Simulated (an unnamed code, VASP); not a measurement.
## Ge2SbO3 in VASP and in the unnamed code

INCAR

```
SYSTEM = Ge2SbO3
ALGO = Normal ; EDIFF = 1E-6
ENCUT = 520 ; GGA = PE
ISIF = 2 ; ISMEAR = 0
LASPH = .TRUE. ; LCHARG = .FALSE.
LREAL = .FALSE. ; LWAVE = .FALSE.
NBANDS = 34 ; NELM = 100
PREC = Accurate ; SIGMA = 0.1
```

Contents of KPOINTS:

```
k-points
0
G
  6 6 4
  0 0 0
```

The input POSCAR:

```
Ge2SbO3
1.0
    5.1864143200      0.0000000000      0.0000000000
   -2.5932071600      4.4915665500      0.0000000000
    0.0000000000      0.0000000000      4.0989152500
Ge Sb O
2 1 3
Direct
    0.3333333300      0.6666666700      0.0000000000
    0.6666666700      0.3333333300      0.0000000000
    0.0000000000      0.0000000000      0.0000000000
    0.5000000000      0.0000000000      0.5000000000
    0.0000000000      0.5000000000      0.5000000000
    0.5000000000      0.5000000000      0.5000000000
```

Input for the unnamed code:

```yaml
crystal:
  lattice:
    - [5.18641432, 0.0, 0.0]
    - [-2.59320716, 4.49156655, 0.0]
    - [0.0, 0.0, 4.09891525]
  atoms:
    - { symbol: Ge, position: [0.33333333, 0.66666667, 0.0] }
    - { symbol: Ge, position: [0.66666667, 0.33333333, 0.0] }
    - { symbol: Sb, position: [0.0, 0.0, 0.0] }
    - { symbol: O, position: [0.5, 0.0, 0.5] }
    - { symbol: O, position: [0.0, 0.5, 0.5] }
    - { symbol: O, position: [0.5, 0.5, 0.5] }
basis:
  ecutwfc: 420
kpoints:
  mp_grid: { grid: [6, 6, 4] }
hamiltonian:
  xc: pbe
scf:
  occupations: { method: gaussian, width: 0.1 }
  lower_state_search: "off"
output:
  forces: true
  stress: true
  eigenvalues: true
```

Change from the starting cell: species swapped into the EuAl3Ag2 type (P6/mmm, No. 191).

Alike in both runs: task single point; functional PBE; k mesh 6 × 6 × 4; occupations gaussian, width 0.1 eV; no spin polarisation.

|  | VASP | unnamed code |
| --- | --- | --- |
| version | VASP 6.6.1 | unnamed code |
| potentials or method | VASP PAW PBE potentials, release 64 (Ge_d, Sb, O) | scalar-relativistic, plane waves, PAW |
| plane-wave cutoff (eV) | 520 | 420 |
| valence electrons in the cell | 51 | 61 |

VASP gave:

| Quantity | Value |
| --- | --- |
| gap on the k mesh at the Fermi level (eV) | none |
| pressure (GPa) | -9.4 |
| traceless stress, the component that is largest in VASP (GPa) | -15.48 |

Problem. Which values does the unnamed code return?

Solution. gap on the k mesh at the Fermi level (eV): none; pressure (GPa): -9.3; traceless stress, the component that is largest in VASP (GPa): -15.56.

A gap of «none» marks a metal or a gap that the smearing closes. VASP's potentials hold 51 valence electrons a cell and the unnamed code's 61, so a difference there can come from the potentials and not from the codes.

The k mesh is coarse, so the values compare programs but aren't converged. Spin-orbit coupling is off throughout.

Run times:

|  | VASP | unnamed code |
| --- | --- | --- |
| wall time | not given | 4.2 s |
| run on | 1 core | 1 thread |
| processor | Intel Xeon Platinum 8259CL (Skylake/Cascade Lake) | Intel Xeon 6975P-C (Granite Rapids) |
| launch command | `mpirun -np 1 vasp_std > vasp.out` | `dft run input.yaml --threads 1 --pin off --max-ram 2560MiB --backend cpu --events-out ev --progress --plain --runs-dir out` |

Each run was timed once on a shared host, so it is rough. A run may also have computed things that aren't shown. The unnamed code was a development build. These times show the scale of the cost.
